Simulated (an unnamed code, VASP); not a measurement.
**Ti in VASP and in the unnamed code**

Contents of POSCAR:

```
Ti
1.0
    3.1405000000      0.0000000000      0.0000000000
   -1.5702500000      2.7197527806      0.0000000000
    0.0000000000      0.0000000000      4.6384185731
Ti
2
Direct
    0.3333333333      0.6666666667      0.2500000000
    0.6666666667      0.3333333333      0.7500000000
```

File INCAR.step1:

```
SYSTEM = Ti
  PREC = Accurate
  ENCUT = 520
  ISMEAR = 1
  SIGMA = 0.05
  LREAL = .False.
  LASPH = .True.
  NELM = 80
  NBANDS = 19
  GGA = PE
  ALGO = Normal
  EDIFF = 1E-4
  LWAVE = .True.
  LCHARG = .False.
```

File INCAR.step2:

```
SYSTEM = Ti
  PREC = Accurate
  ENCUT = 520
  EDIFF = 1E-6
  ISMEAR = 1
  SIGMA = 0.05
  LREAL = .False.
  LASPH = .True.
  NELM = 80
  ALGO = Normal
  ISIF = 2
  LWAVE = .False.
  LCHARG = .True.
  METAGGA = R2SCAN
  LMIXTAU = .True.
  LELF = .True.
  LVHAR = .True.
  NBANDS = 19
  ISTART = 1
```

Contents of KPOINTS:

```
regular mesh
0
Gamma
  18 18 10
  0 0 0
```

Input for the unnamed code:

```yaml
crystal:
  lattice:
    - [3.1405, 0.0, 0.0]
    - [-1.57025, 2.7197527806, 0.0]
    - [0.0, 0.0, 4.6384185731]
  atoms:
    - { symbol: Ti, position: [0.3333333333, 0.6666666667, 0.25] }
    - { symbol: Ti, position: [0.6666666667, 0.3333333333, 0.75] }
basis:
  ecutwfc: 520.0
kpoints:
  mp_grid: { grid: [18, 18, 10] }
hamiltonian:
  xc: r2scan
scf:
  occupations: { method: cold, width: 0.05 }
output:
  forces: true
  stress: true
  eigenvalues: true
```

Alike in both runs: task single point; functional r2SCAN; k mesh 18 × 18 × 10; no spin polarisation.

|  | VASP | unnamed code |
| --- | --- | --- |
| version | VASP 6.6.1 | unnamed code |
| potentials or method | VASP PAW PBE potentials, release 64 (Ti_sv) | scalar-relativistic, plane waves, PAW |
| plane-wave cutoff (eV) | 520 | 520 |
| occupations | methfessel-paxton of order 1, width 0.05 eV | cold, width 0.05 eV |
| valence electrons in the cell | 24 | 24 |

```csv
,VASP,unnamed code,unnamed code less VASP
gap on the k mesh at the Fermi level (eV),none,none,-
pressure (GPa),-12.1,-12.3,-0.24
"traceless stress, the component that is largest in VASP (GPa)",4.27,4.25,-0.022
```

VASP's potentials were made for PBE, not for r2SCAN. A gap of «none» marks a metal or a gap that the smearing closes.

Run times:

- unnamed code: 14 s of wall time on 1 thread of an Arm Neoverse V2, started by `dft run input.yaml --threads 1 --pin off --max-ram 2048MiB --backend cpu --events-out ev --progress --plain --runs-dir out`.

Each time is that of a single run on a host shared with other jobs, which can slow it. A run may also have computed things that aren't shown. The unnamed code was a development build.
